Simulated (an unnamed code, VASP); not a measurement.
## CdTe in VASP and in the unnamed code

```
CELL_PARAMETERS angstrom
4.67805 0.00000 0.00000
0.00000 6.61577 0.00000
0.00000 0.00000 23.01710
ATOMIC_POSITIONS crystal
Cd 0.00000 0.87500 0.34757
Cd 0.50000 0.37500 0.44919
Cd 0.00000 0.87500 0.55081
Cd 0.50000 0.37500 0.65243
Te 0.50000 0.62500 0.34757
Te 0.00000 0.12500 0.44919
Te 0.50000 0.62500 0.55081
Te 0.00000 0.12500 0.65243
```

Alike in both runs: task single point; functional PBE; k mesh 6 × 4 × 1; occupations fermi-dirac, width 0.02 eV; no spin polarisation.

|  | VASP | unnamed code |
| --- | --- | --- |
| version | VASP 6.6.1 | unnamed code |
| potentials or method | VASP PAW PBE potentials, release 64 (Cd, Te) | PAW with the unnamed code's default frozen-core files, scalar-relativistic |
| plane-wave cutoff (eV) | 520 | 420 |
| valence electrons in the cell | 72 | 144 |

```csv
,VASP,unnamed code,unnamed code less VASP
gap on the k mesh at the Fermi level (eV),0.82,0.83,+0.010
rms of the force components (eV/Å),0.362,0.363,+0.0008
```

VASP's potentials hold 72 valence electrons a cell and the unnamed code's 144, so a difference there can come from the potentials and not from the codes.

Spin-orbit coupling is off throughout.

Cost of the runs:

|  | VASP | unnamed code |
| --- | --- | --- |
| wall time | not given | 33 s |
| run on | 1 core | 3 threads |
| processor | Intel Xeon Platinum 8488C (Sapphire Rapids) | Arm Neoverse V1 |
| launch command | `mpirun -np 1 vasp_std > vasp.out` | `dft run input.yaml --threads 3 --pin off --max-ram 8192MiB --backend cpu --events-out ev --progress --plain --runs-dir out` |

Each run was timed once on a host shared with other jobs, which can slow it. A run may also have computed things that aren't shown. The unnamed code was a development build. These times show the scale of the cost.
